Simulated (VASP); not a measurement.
# Au (Fm-3m) in VASP: a series of runs

The runs below take Au through single point, with LDA.

Program: VASP 6.6.1. These are calculated values, not measurements. Logs are shortened: lines on timing, memory, paths and dates and some standing lists are left out, and cuts for length are marked.

**1. The cell of the first run**

It takes space group Fm-3m (No. 225, cubic). The conventional cell has a = 4.080 Å, b = 4.080 Å, c = 4.080 Å, α = 90.00°, β = 90.00°, γ = 90.00°. Au (site symmetry m-3m) has 12 Au at 2.88 Å within 3.8 Å.

**2. Single point, LDA**

INCAR reads:

```
SYSTEM = Au
PREC = Accurate
ENCUT = 500
EDIFF = 1E-6
ISMEAR = 0
SIGMA = 0.1
LREAL = .FALSE.
LASPH = .TRUE.
NELM = 120
ALGO = Normal
ISIF = 2
LWAVE = .FALSE.
LCHARG = .TRUE.
LELF = .TRUE.
LVHAR = .TRUE.
NBANDS = 12
GGA_COMPAT = .FALSE.
```

KPOINTS reads:

```
Automatic mesh
0
G
  8 8 8
  0 0 0
```

POSCAR reads:

```
Au
1.0
    0.0000000000      2.0400000000      2.0400000000
    2.0400000000      0.0000000000      2.0400000000
    2.0400000000      2.0400000000      0.0000000000
Au
1
Direct
    0.0000000000      0.0000000000      0.0000000000
```

Potentials or basis: VASP PAW LDA potentials, release 64 (Au).

Run with:

```bash
> cat potpaw_LDA.64/Au/POTCAR > POTCAR
> mpirun -np 1 vasp_std > vasp.out
```

OUTCAR:

```text
SYSTEM = Au
   PREC = Accurate
   ENCUT = 500
   EDIFF = 1E-6
   ISMEAR = 0
   LREAL = .FALSE.
   LASPH = .TRUE.
   NELM = 120
   ISIF = 2

 ion  position               nearest neighbor table
   1  0.000  0.000  0.000-

  LATTYP: Found a face centered cubic cell.
 ALAT       =     4.0800000000

  Lattice vectors:

 A1 = (   0.0000000000,   2.0400000000,   2.0400000000)
 A2 = (   2.0400000000,   0.0000000000,   2.0400000000)
 A3 = (   2.0400000000,   2.0400000000,   0.0000000000)

Analysis of symmetry for initial positions (statically):
=====================================================================
 Subroutine PRICEL returns:
 Original cell was already a primitive cell.

 Routine SETGRP: Setting up the symmetry group for a
 face centered cubic supercell.

 Subroutine GETGRP returns: Found 48 space group operations
 (whereof 48 operations were pure point group operations)
 out of a pool of 48 trial point group operations.

The static configuration has the point symmetry O_h .

Analysis of symmetry for dynamics (positions and initial velocities):
=====================================================================
 Subroutine PRICEL returns:
 Original cell was already a primitive cell.

 Routine SETGRP: Setting up the symmetry group for a
 face centered cubic supercell.

 Subroutine GETGRP returns: Found 48 space group operations
 (whereof 48 operations were pure point group operations)
 out of a pool of 48 trial point group operations.

The dynamic configuration has the point symmetry O_h .

 Subroutine INISYM returns: Found 48 space group operations
 (whereof 48 operations are pure point group operations),
 and found     1 'primitive' translations

----------------------------------------------------------------------------------------

                                     Primitive cell

  volume of cell :      16.9793

  direct lattice vectors                    reciprocal lattice vectors
     0.000000000  2.040000000  2.040000000    -0.245098039  0.245098039  0.245098039
     2.040000000  0.000000000  2.040000000     0.245098039 -0.245098039  0.245098039
     2.040000000  2.040000000  0.000000000     0.245098039  0.245098039 -0.245098039

  length of vectors
     2.884995667  2.884995667  2.884995667     0.424522257  0.424522257  0.424522257

  position of ions in fractional coordinates (direct lattice)
     0.000000000  0.000000000  0.000000000

  ion indices of the primitive-cell ions
   primitive index   ion index
                 1           1

----------------------------------------------------------------------------------------

 KPOINTS: Automatic mesh

Automatic generation of k-mesh.
 Grid dimensions read from file:
 generate k-points for:    8    8    8

 Generating k-lattice:

  Cartesian coordinates                     Fractional coordinates (reciprocal lattice)
    -0.030637255  0.030637255  0.030637255     0.125000000  0.000000000  0.000000000
     0.030637255 -0.030637255  0.030637255     0.000000000  0.125000000  0.000000000
     0.030637255  0.030637255 -0.030637255     0.000000000  0.000000000  0.125000000

  Length of vectors
     0.053065282  0.053065282  0.053065282

  Shift w.r.t. Gamma in fractional coordinates (k-lattice)
     0.000000000  0.000000000  0.000000000

 Subroutine IBZKPT returns following result:
 ===========================================

 Found     29 irreducible k-points:

 Following reciprocal coordinates:
            Coordinates               Weight
  0.000000  0.000000  0.000000      1.000000
  0.125000  0.000000  0.000000      8.000000
  0.250000  0.000000  0.000000      8.000000
  0.375000  0.000000  0.000000      8.000000
  0.500000  0.000000  0.000000      4.000000
  0.125000  0.125000  0.000000      6.000000
[... 16 lines left out ...]
  0.500000  0.250000  0.125000     48.000000
 -0.375000  0.250000  0.125000     24.000000
 [... further k-points ...]
   k-points           NKPTS =     29   k-points in BZ     NKDIM =     29   number of bands    NBANDS=     12
   number of dos      NEDOS =    301   number of ions     NIONS =      1
   total plane-waves  NPLWV =  13824
   dimension x,y,z NGX =    24 NGY =   24 NGZ =   24
   dimension x,y,z NGXF=    48 NGYF=   48 NGZF=   48
   ions per type =               1
   NGX,Y,Z   is equivalent  to a cutoff of  13.83, 13.83, 13.83 a.u.
   NGXF,Y,Z  is equivalent  to a cutoff of  27.66, 27.66, 27.66 a.u.
 SYSTEM =  Au
   PREC   = accura    normal or accurate (medium, high low for compatibility)
   ISTART =      0    job   : 0-new  1-cont  2-samecut
   ICHARG =      2    charge: 1-file 2-atom 10-const
   ISPIN  =      1    spin polarized calculation?
   LNONCOLLINEAR =      F non collinear calculations
   LSORBIT =      F    spin-orbit coupling
   LASPH  =      T    aspherical Exc in radial PAW
   ENCUT  =  500.0 eV  36.75 Ry    6.06 a.u.   5.26  5.26  5.26*2*pi/ulx,y,z
   NELM   =    120;   NELMIN=  2; NELMDL= -5     # of ELM steps
   EDIFF  = 0.1E-05   stopping-criterion for ELM
   LREAL  =      F    real-space projection
   EDIFFG = 0.1E-04   stopping-criterion for IOM
   NSW    =      0    number of steps for IOM
   IBRION =     -1    ionic relax: 0-MD 1-quasi-New 2-CG
   NFREE  =      0    steps in history (QN), initial steepest desc. (CG)
   ISIF   =      2    stress and relaxation
   ISYM   =      2    0-nonsym 1-usesym 2-fastsym
   POTIM  = 0.5000    time-step for ionic-motion
   TEBEG  =    0.0;   TEEND  =   0.0 temperature during run
   PSTRESS=    0.0 pullay stress
   NELECT =      11.0000    total number of electrons
   NUPDOWN=      -1.0000    fix difference up-down
   EMIN   =  10.00;   EMAX   =-10.00  energy-range for DOS
   EFERMI =   0.00;   METHOD = LEGACY
   ISMEAR =     0;   SIGMA  =   0.10  broadening in eV -4-tet -1-fermi 0-gaus
   EFERMI_NEDOS =   21; number of points for ismear=-14 and -15
   IALGO  =     38    algorithm
   IMIX   =      4    mixing-type and parameters
     AMIX     =   0.40;   BMIX     =  1.00
     AMIX_MAG =   1.60;   BMIX_MAG =  1.00
  volume/ion in A,a.u.               =      16.98       114.58
  Fermi-wavevector in a.u.,A,eV,Ry     =   1.416551  2.676893 27.301680  2.006617
  Thomas-Fermi vector in A             =   2.537874
   LORBIT       =      0    0 simple, 1 ext, 2 COOP (PROOUT), +10 PAW based schemes
   GGA     = CA    functional components
   LHFCALC =     F    Hartree Fock is set to
   AEXX    =    0.0000 exact exchange contribution
   IVDW    =     0    specifies the selected vdW correction
   LEPSILON=     F    determine dielectric tensor
   LRPA    =     F    only Hartree local field effects (RPA)
 non-spin polarized calculation
 Gauss-broadening in eV      SIGMA  =   0.10
  energy-cutoff  :      500.00
  volume of cell :       16.98
 maximum number of plane-waves:       445
 NGX is ok and might be reduce to    24

 number of electron      11.0000000 magnetization

 Free energy of the ion-electron system (eV)
  ---------------------------------------------------
  ext. energy  EPLUGINS =         0.00000000
  ---------------------------------------------------
  free energy    TOTEN  =        -4.40258430 eV

  energy without entropy =       -4.39942984  energy(sigma->0) =       -4.40100707

 E-fermi :   9.2864     XC(G=0): -13.0031

 val. band max:        9.2124176079   @ k =   0.5000   0.2500   0.1250
 cond. band min:       9.4722244931   @ k =   0.5000   0.3750   0.1250
 fundamental gap:      0.2598068851
 Fermi energy:         9.2863926181

 k-point     1 :       0.0000    0.0000    0.0000
  band No.  band energies     occupation
      1      -0.6058      2.00000
      2       4.6252      2.00000
      3       4.6252      2.00000
      4       4.6252      2.00000
      5       6.1754      2.00000
      6       6.1754      2.00000
      7      23.8282      0.00000
      8      27.8048      0.00000
      9      27.8048      0.00000
     10      27.8048      0.00000
     11      32.8448      0.00000
     12      37.4629      0.00000

 k-point     2 :       0.1250    0.0000    0.0000
  band No.  band energies     occupation
      1      -0.0722      2.00000
      2       4.4704      2.00000
      3       4.7917      2.00000
      4       4.7917      2.00000
      5       6.1153      2.00000
      6       6.1153      2.00000
      7      24.3005      0.00000
      8      25.2789      0.00000
      9      28.4307      0.00000
     10      28.4307      0.00000
     11      32.7731      0.00000
     12      35.0420      0.00000

 k-point     3 :       0.2500    0.0000    0.0000
  band No.  band energies     occupation
      1       1.2026      2.00000
      2       4.4842      2.00000
      3       4.9109      2.00000
      4       4.9109      2.00000
      5       6.3383      2.00000
      6       6.3383      2.00000
      7      20.5148      0.00000
      8      24.9191      0.00000
      9      29.2660      0.00000
     10      29.2660      0.00000
     11      31.0709      0.00000
     12      32.3337      0.00000
[... 286 lines left out ...]
 k-point    23 :       0.5000    0.2500    0.1250
  band No.  band energies     occupation
      1       2.9907      2.00000
      2       4.1355      2.00000
      3       4.3277      2.00000
      4       5.6822      2.00000
      5       6.8857      2.00000
      6       9.2124      1.70451
      7      16.3355      0.00000
      8      21.2685      0.00000
      9      23.6696      0.00000
     10      27.8181      0.00000
     11      31.7762      0.00000
     12      35.5319      0.00000

 k-point    24 :      -0.3750    0.2500    0.1250
  band No.  band energies     occupation
      1       2.9928      2.00000
      2       3.9523      2.00000
      3       5.0624      2.00000
      4       5.4758      2.00000
      5       7.2461      2.00000
      6      11.9749      0.00000
      7      12.3979      0.00000
      8      21.5045      0.00000
      9      22.4751      0.00000
     10      26.9714      0.00000
     11      33.2181      0.00000
     12      36.1848      0.00000

 [... further k-points ...]

------------------------ aborting loop because EDIFF is reached ----------------------------------------

  FORCE on cell =-STRESS in cart. coord.  units (eV):
  Direction    XX          YY          ZZ          XY          YZ          ZX
  --------------------------------------------------------------------------------------
  -------------------------------------------------------------------------------------
  Total       -0.3043007     -0.3043007     -0.3043007      0.0000000      0.0000000     -0.0000000
  in kB      -28.7139575    -28.7139575    -28.7139575      0.0000000      0.0000000     -0.0000000
  external PRESSURE =     -28.7139575 kB  Pullay stress =       0.0000000 kB

 VOLUME and BASIS-vectors are now :
 -----------------------------------------------------------------------------
  energy-cutoff  :      500.00
  volume of cell :       16.98
      direct lattice vectors                 reciprocal lattice vectors
     0.000000000  2.040000000  2.040000000    -0.245098039  0.245098039  0.245098039
     2.040000000  0.000000000  2.040000000     0.245098039 -0.245098039  0.245098039
     2.040000000  2.040000000  0.000000000     0.245098039  0.245098039 -0.245098039

 POSITION                                       TOTAL-FORCE (eV/Angst)
 -----------------------------------------------------------------------------------
      0.00000      0.00000      0.00000         0.000000      0.000000      0.000000
 -----------------------------------------------------------------------------------
    total drift:                               -0.000000      0.000000     -0.000000

  FREE ENERGIE OF THE ION-ELECTRON SYSTEM (eV)
  ---------------------------------------------------
  free  energy   TOTEN  =        -4.4025843027 eV

  energy  without entropy=       -4.3994298403  energy(sigma->0) =       -4.40100707
```

It took 4.2 s on 1 thread of Intel Xeon 8481C, shared host; peak memory 0.13 GiB.

What came out:

| Item | Value |
| --- | --- |
| Free energy | -4.4026 eV |
| Pressure | -2.9 GPa |
| Band gap on the k mesh | zero (an odd number of electrons rules out a gap without spin polarisation) |

Caveat: spin-orbit coupling is left out, which moves the levels of the heavy elements.

**3. Single point, LDA**

This run uses another cell than the first one, of 16.59 Å³/atom.

INCAR reads:

```
ALGO     = Normal         # electronic algorithm
EDIFF    = 1E-6           # SCF threshold, eV
ENCUT    = 500            # plane-wave cutoff, eV
GGA_COMPAT= False        
ISIF     = 2              # what is computed and relaxed
ISMEAR   = 0              # smearing method
LASPH    = True           # aspherical terms in the spheres
LCHARG   = True           # write CHGCAR
LELF     = True           # ELF
LREAL    = False          # projectors in reciprocal space
LVHAR    = True         
LWAVE    = False          # write WAVECAR
NBANDS   = 12             # bands
NELM     = 120            # most SCF steps
PREC     = Accurate       # precision mode
SIGMA    = 0.1            # smearing width, eV
```

KPOINTS reads:

```
k-points
0
Gamma
  18 18 18
```

POSCAR reads:

```
Au
1.0
    0.0000000000      2.0241477172      2.0241477172
    2.0241477172      0.0000000000      2.0241477172
    2.0241477172      2.0241477172      0.0000000000
Au
1
Direct
    0.0000000000      0.0000000000      0.0000000000
```

Potentials or basis: VASP PAW LDA potentials, release 64 (Au).

Run with:

```bash
> cat potpaw_LDA.64/Au/POTCAR > POTCAR
> mpirun -np 1 vasp_std > vasp.out
```

It used 21 s of CPU time on 1 thread of Intel(R) Xeon(R) Processor (Emerald Rapids), on a shared host.

The run converged. Its results:

| Item | Value |
| --- | --- |
| Free energy | -4.4461 eV |
| Pressure | 0.5 GPa |
| Band gap on the k mesh | zero (an odd number of electrons rules out a gap without spin polarisation) |

Levels at points of the mesh, in eV from the Fermi level:
```tsv
k point	band 2	band 3	band 4	band 5	band 6	band 7	band 8	band 9	band 10	band 11
(0.00, 0.00, 0.00)	-4.84	-4.84	-4.84	-3.22	-3.22	14.47	18.58	18.58	18.58	23.69
(0.50, 0.00, 0.00)	-4.87	-4.87	-1.96	-1.96	-1.11	3.22	13.93	17.24	17.24	25.36
(0.50, 0.50, 0.00)	-7.00	-2.00	-1.62	-1.62	0.91	5.99	10.02	10.02	17.57	20.26
```

Caveat: spin-orbit coupling is left out, which moves the levels of the heavy elements.

The gap in the log of VASP goes by the Fermi energy; the results here count the filled bands.